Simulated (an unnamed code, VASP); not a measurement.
Two plane-wave programs on HfC

```
Hf C
1.0
     3.23548    0.00000    0.00000
    -1.61774    2.80201    0.00000
     0.00000    0.00000    2.91438
Hf C
1 1
Direct
  0.00000 0.00000 0.00000
  0.33333 0.66667 0.50000
```

Alike in both runs: functional PBE; k mesh 14 × 14 × 13; occupations fermi-dirac, width 0.08 eV; no spin polarisation.

The unnamed code relaxed the structure, and its values are those at the end. VASP's run is a single point on that final structure, the one shown.

```csv
,VASP,unnamed code
version,VASP 6.6.1,unnamed code
potentials or method,"VASP PAW PBE potentials, release 64 (Hf_pv, C)","PAW with the unnamed code's default frozen-core files, scalar-relativistic"
plane-wave cutoff (eV),520,420
valence electrons in the cell,14,30
```

```csv
,VASP,unnamed code,unnamed code less VASP
pressure (GPa),-0.8,0.0,+0.84
```

The functional is the same, so the differences come from potentials, cutoffs and numerics. VASP's potentials hold 14 valence electrons a cell and the unnamed code's 30, so a difference there can come from the potentials and not from the codes.

Neither program's run includes spin-orbit coupling.

How long it took:

- unnamed code: 54 s of wall time on 1 thread of an Arm Neoverse V2, started by `dft run input.yaml --threads 1 --pin off --max-ram 2048MiB --backend cpu --events-out ev --progress --plain --runs-dir out`.

Each run was timed once on a shared host, so it is rough. The unnamed code's time covers its whole relaxation, of 8 steps. The unnamed code was a development build.
